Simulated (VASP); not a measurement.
Wanted: the native input for a VASP 6.6.1 run.

```yaml
Task: single point
Functional: PBEsol
Potentials_or_basis: VASP PAW PBE potentials, release 64 (Pt)
Cutoff: 500 eV
k_mesh: 9 × 9 × 9
Occupations: gaussian, width 0.1 eV
Spin: no spin polarisation
Dipole_correction: no
Further_INCAR_settings: ALGO = Normal; EDIFF = 1e-06; NBANDS = 11
```

The structure of Pt lies in POSCAR:

```
Pt
1.0
    1.3853094685      0.7998087945      2.2577336593
   -1.3853094685      0.7998087945      2.2577336593
    0.0000000000     -1.5996175891      2.2577336593
Pt
1
Direct
    0.0000000000      0.0000000000      0.0000000000
```

These files were run (other wordings do the same):

INCAR

```
SYSTEM = Pt
PREC = Accurate ; ENCUT = 500
EDIFF = 1E-6 ; ISMEAR = 0
SIGMA = 0.1 ; LREAL = .FALSE.
LASPH = .TRUE. ; NELM = 120
ALGO = Normal ; ISIF = 2
LWAVE = .FALSE. ; LCHARG = .TRUE.
GGA = PS ; LELF = .TRUE.
LVHAR = .TRUE. ; NBANDS = 11
GGA_COMPAT = .FALSE.
```

KPOINTS

```
Automatic mesh
0
G
  9 9 9
  0 0 0
```

Potentials or basis: VASP PAW PBE potentials, release 64 (Pt).

Command:

```bash
$ cat potpaw_PBE.64/Pt/POTCAR > POTCAR
$ mpirun -np 1 vasp_std > vasp.out
```

Results of the run:

```yaml
Pressure: -0.3 GPa
Band_gap_on_the_k_mesh: zero (bands 5 and 6 overlap by 2.09 eV)
```

Caveat: the PAW data sets were made with another functional, which shifts forces and pressure a little; spin-orbit coupling is left out, which moves the levels of the heavy elements.

Run time: 5.5 s on 1 thread of Intel(R) Xeon(R) 6975P-C (Granite Rapids), with other jobs on the host, peak memory 0.13 GiB.
